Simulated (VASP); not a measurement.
The system is ZnCd2Se3.

```
CELL_PARAMETERS angstrom
2.43008 -7.08036 0.00000
2.43008 7.08036 0.00000
0.00000 0.00000 4.33495
ATOMIC_POSITIONS crystal
Zn 0.00000 0.00000 0.50000
Cd 0.66522 0.33478 0.00000
Cd 0.33478 0.66522 0.00000
Se 0.17026 0.82974 0.00000
Se 0.82974 0.17026 0.00000
Se 0.50000 0.50000 0.00000
```

| Item | Value |
| --- | --- |
| Program | VASP 6.6.1 |
| Task | relaxation of cell and atoms |
| Functional | PBEsol |
| Potentials or basis | VASP PAW PBE potentials, release 64 (Zn, Cd, Se) |
| Cutoff | 500 eV |
| k mesh | 4 × 4 × 6 |
| Occupations | fermi-dirac, width 0.03 eV |
| Spin | no spin polarisation |

At the start: pressure 16.4 GPa; volume 24.86 Å³/atom.

Where does the relaxation end?

Over 28 steps the energy falls by 529.7 meV/atom and the volume is 21.98 Å³/atom (-11.6 %); space group Cmmm (No. 65, to 0.1 Å) before and after.

Step by step:
```
step  energy change (eV)  largest force (eV/Å)  pressure (GPa)  volume (Å³)
   1              0.0000                2.5589           16.41       149.17
   2             -0.6354                0.4093           -7.61       208.09
   3             -2.0643                0.5815           -1.86       175.87
   4             -2.0675                0.5802           -1.53       174.99
   5             -2.0678                0.5790           -1.32       174.45
   6             -2.2084                0.3559           -1.47       169.85
   7             -2.4108                0.6514           -1.36       160.44
   8             -2.6572                1.5627            0.61       141.19
   9             -2.7384                1.4461            0.48       139.64
  10             -2.9339                1.1127            0.25       134.83
  11             -2.9424                0.9857            0.49       132.49
  12             -2.9456                1.0132            0.39       133.14
  13             -2.9932                0.8636            0.03       133.67
  14             -3.0787                0.5135           -0.81       135.23
  15             -3.0429                0.2245           -1.48       138.26
  16             -3.0939                0.3254           -1.21       136.38
  17             -3.0942                0.3454           -1.17       136.24
  18             -3.1120                0.3350           -0.74       134.89
  19             -3.1346                0.2865            0.78       131.02
  20             -3.1465                0.2172            0.44       131.31
  21             -3.1512                0.1762            0.08       131.67
  22             -3.1607                0.1615           -0.05       132.02
  23             -3.1738                0.1249           -0.38       133.06
  24             -3.1770                0.0783            0.14       131.81
  25             -3.1770                0.0731            0.20       131.67
  26             -3.1782                0.0082            0.01       131.78
  27             -3.1782                0.0078            0.03       131.77
  28             -3.1783                0.0058           -0.02       131.89
```

Final structure:
```xyz
6
Lattice="2.7384 -7.6312 0.0000 2.7384 7.6312 0.0000 0.0000 0.0000 3.1557" Properties=species:S:1:pos:R:3 pbc="T T T"
Zn    0.0000    0.0000    1.5779
Cd    2.7384   -2.6539    0.0000
Cd    2.7384    2.6539    3.1557
Se    2.7384    5.3957    0.0000
Se    2.7384   -5.3957    0.0000
Se    2.7384    0.0000    0.0000
```

Caveat: a cell axis changed by over 15 % at a fixed basis, so the end point is rough; the PAW data sets were made with another functional, which shifts forces and pressure a little.

Timing: the PBEsol cell relaxation behind this (6 atoms in its input) took 53 min (wall time) on one MPI rank of virtual AMD Turin. The command was `mpirun -np 1 vasp_std > vasp.out`. The host was shared, so the time is rough.
